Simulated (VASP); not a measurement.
# SiO2: single point with r2SCAN

The system is SiO2, a slab with vacuum.

```
Si O
1.0
     2.59897    0.00000    0.00000
    -1.29948    2.25077    0.00000
     0.00000    0.00000   28.12908
Si O
1 2
Direct
  0.33333 0.66667 0.31995
  0.66667 0.33333 0.35799
  0.66667 0.33333 0.28192
```

```json
{
 "Program": "VASP 6.6.1",
 "Task": "single point",
 "Functional": "r2SCAN",
 "Potentials or basis": "VASP PAW PBE potentials, release 64 (Si, O)",
 "Cutoff": "520 eV",
 "k mesh": "12 × 12 × 1",
 "Occupations": "gaussian, width 0.01 eV",
 "Spin": "no spin polarisation",
 "Dipole correction": "yes",
 "Further INCAR settings": "ALGO = Normal; EDIFF = 1e-06; NBANDS = 15"
}
```

* Largest force: 0.046 eV/Å
* Band gap on the k mesh: 4.22 eV (least direct gap 4.89 eV)

Forces on the atoms (eV/Å):
```
Si   0.000  0.000  0.000
O    0.000  0.000  0.046
O    0.000  0.000 -0.046
```

Levels at points of the mesh, in eV from the valence-band top:
```csv
k point,band 4,band 5,band 6,band 7,band 8,band 9,band 10,band 11,band 12,band 13
"(0.00, 0.00, 0.00)",-2.24,-2.24,-1.21,-0.70,-0.70,4.22,9.13,9.14,9.43,9.65
"(0.50, 0.00, 0.00)",-6.19,-4.62,-3.79,-1.91,-0.14,4.76,7.85,12.63,14.22,15.86
```

Run time: 9.1 min on 1 thread of Intel(R) Xeon(R) Platinum 8259CL CPU @ 2.50GHz (Skylake/Cascade Lake), on a shared host, peak memory 0.31 GiB.

Caveat: the PAW data sets were made with another functional, which shifts forces and pressure a little.
